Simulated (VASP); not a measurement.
Set up this calculation in VASP 6.6.1, as the native input.

| Property | Result |
| --- | --- |
| Task | single point |
| Functional | r2SCAN0 |
| Potentials or basis | VASP PAW PBE potentials, release 64 (Ni) |
| Cutoff | 520 eV |
| k mesh | 7 × 7 × 5 |
| Occupations | fermi-dirac, width 0.1 eV |
| Spin | collinear spin, ferromagnetic start |
| Starting moments | [-0.805, -0.805] μB |
| Dipole correction | no |
| Grid for exact exchange (PRECFOCK) | Normal |
| Further INCAR settings | ALGO = Normal; EDIFF = 1e-06; NBANDS = 21 |
| Share of exact exchange | 0.25 |

The system is Ni.

```xyz
2
Lattice="2.4578 0.0000 0.0000 0.0000 2.4578 0.0000 0.0000 0.0000 3.4807" Properties=species:S:1:pos:R:3 pbc="T T T"
Ni    0.0000    0.0000    0.0000
Ni    1.2289    1.2289    1.7403
```

The input as run:

POSCAR

```
Ni
1.0
    2.4578059482      0.0000000000      0.0000000000
    0.0000000000      2.4578059482      0.0000000000
    0.0000000000      0.0000000000      3.4806700991
Ni
2
Direct
    0.0000000000      0.0000000000      0.0000000000
    0.5000000000      0.5000000000      0.5000000000
```

INCAR.step1

```
  PREC = Accurate
  ENCUT = 520
  EDIFF = 1E-5
  ISMEAR = -1
  SIGMA = 0.1
  LREAL = False
  LASPH = True
  NELM = 150
  ALGO = Normal
  ISIF = 2
  LWAVE = True
  ISPIN = 2
  MAGMOM = -0.805 -0.805
  LORBIT = 11
  LMAXMIX = 4
  GGA = PE
  NBANDS = 21
  KPAR = 4
```

INCAR.step2

```
  PREC = Accurate
  ENCUT = 520
  EDIFF = 1E-6
  ISMEAR = -1
  SIGMA = 0.1
  LREAL = False
  LASPH = True
  NELM = 150
  ALGO = Normal
  ISIF = 2
  LWAVE = False
  LCHARG = True
  ISPIN = 2
  MAGMOM = -0.805 -0.805
  LORBIT = 11
  LMAXMIX = 4
  METAGGA = R2SCAN
  LHFCALC = True
  AEXX = 0.25
  LMIXTAU = True
  PRECFOCK = Normal
  LVHAR = True
  ISTART = 1
  NBANDS = 21
  KPAR = 4
```

KPOINTS

```
Automatic mesh
0
Gamma
  7 7 5
```

Potentials or basis: VASP PAW PBE potentials, release 64 (Ni).

Run with:

```bash
$ cat potpaw_PBE.64/Ni/POTCAR > POTCAR
$ cp INCAR.step1 INCAR
$ mpirun -np 4 vasp_std > vasp.out
$ cp INCAR.step2 INCAR
$ mpirun -np 4 vasp_std > vasp.out
```

It gave:

```
Pressure                                              : 2.9 GPa
Net moment                                            : -1.93 μB per cell
Site moments                                          : Ni -0.99 μB
Valence electrons inside the program's atomic spheres : Ni 9.42
```

Caveat: the k points lie up to 0.37 Å⁻¹ apart; the PAW data sets were made with another functional, which shifts forces and pressure a little.

It took 81 min on 4 MPI ranks on Intel(R) Xeon(R) Platinum 8488C (Sapphire Rapids), with other jobs on the host, peak memory 0.16 GiB a rank.
